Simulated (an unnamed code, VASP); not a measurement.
# One calculation of Li3MgCl3, two programs

File INCAR:

```
  PREC = Accurate
  ENCUT = 600
  EDIFF = 1E-6
  ISMEAR = 0
  SIGMA = 0.1
  LREAL = F
  LASPH = T
  NELM = 60
  ALGO = Normal
  ISIF = 3
  LWAVE = F
  LCHARG = F
  GGA = PE
  IBRION = 2
  NSW = 90
  EDIFFG = -0.04
```

KPOINTS

```
regular mesh
0
Gamma
  4 4 4
```

File POSCAR:

```
Li3MgCl3
1.0
    2.2685049900     -3.4823286700      0.0000000000
    2.2685049900      3.4823286700      0.0000000000
    0.0000000000      0.0000000000      5.7665927500
Li Mg Cl
3 1 3
Direct
    0.5000000000      0.5000000000      0.1913392900
    0.5000000000      0.0000000000      0.3086608600
    0.0000000000      0.5000000000      0.3086608600
    0.0000000000      0.0000000000      0.0000000000
    0.5000000000      0.5000000000      0.8086607100
    0.0000000000      0.5000000000      0.6913391400
    0.5000000000      0.0000000000      0.6913391400
```

Input for the unnamed code:

```yaml
crystal:
  lattice:
    - [2.26850499, -3.48232867, 0.0]
    - [2.26850499, 3.48232867, 0.0]
    - [0.0, 0.0, 5.76659275]
  atoms:
    - { symbol: Li, position: [0.5, 0.5, 0.19133929] }
    - { symbol: Li, position: [0.5, 0.0, 0.30866086] }
    - { symbol: Li, position: [0.0, 0.5, 0.30866086] }
    - { symbol: Mg, position: [0.0, 0.0, 0.0] }
    - { symbol: Cl, position: [0.5, 0.5, 0.80866071] }
    - { symbol: Cl, position: [0.0, 0.5, 0.69133914] }
    - { symbol: Cl, position: [0.5, 0.0, 0.69133914] }
basis:
  ecutwfc: 420
kpoints:
  mp_grid: { grid: [4, 4, 4] }
hamiltonian:
  xc: pbe
scf:
  occupations: { method: gaussian, width: 0.1 }
  lower_state_search: "off"
output:
  forces: true
  stress: true
  eigenvalues: true
relax:
  adjacent_minimum: "off"
  f_tol: 0.04
  max_steps: 70
  cell: { stress_tol: 0.4 }
```

Alike in both runs: task relaxation of cell and atoms; functional PBE; k mesh 4 × 4 × 4; occupations gaussian, width 0.1 eV; no spin polarisation.

|  | VASP | unnamed code |
| --- | --- | --- |
| version | VASP 6.6.1 | unnamed code |
| potentials or method | VASP PAW PBE potentials, release 64 (Li_sv, Mg, Cl), cutoff 600 eV | scalar-relativistic, plane waves, PAW |
| valence electrons in the cell | 32 | 40 |

```csv
,VASP,unnamed code,unnamed code less VASP
"gap on the k mesh at the Fermi level, each at its own relaxed structure (eV)",1.34,1.35,+0.005
relaxed volume (Å³/atom),20.11,20.83,+0.719
relaxed cell length with the largest relative difference (Å),4.875,5.001,+0.1254
```

VASP's potentials hold 32 valence electrons a cell and the unnamed code's 40, so a difference there can come from the potentials and not from the codes.

Noted on VASP's run: the cutoff is short for stress, so the pressure is rough; the volume moved by over 15 %.

Run times:

|  | unnamed code | VASP |
| --- | --- | --- |
| wall time | 123 s | not given |
| run on | 1 thread | 1 core |
| processor | Arm Neoverse V2 | Intel Xeon Platinum 8488C (Sapphire Rapids) |
| launch command | `dft run input.yaml --threads 1 --pin off --max-ram 2560MiB --backend cpu --events-out ev --progress --plain --runs-dir out` | `mpirun -np 1 vasp_std > vasp.out` |

Each run was timed once on a shared host, so it is rough. The unnamed code's time covers its whole relaxation, of 24 steps. The unnamed code was a development build.
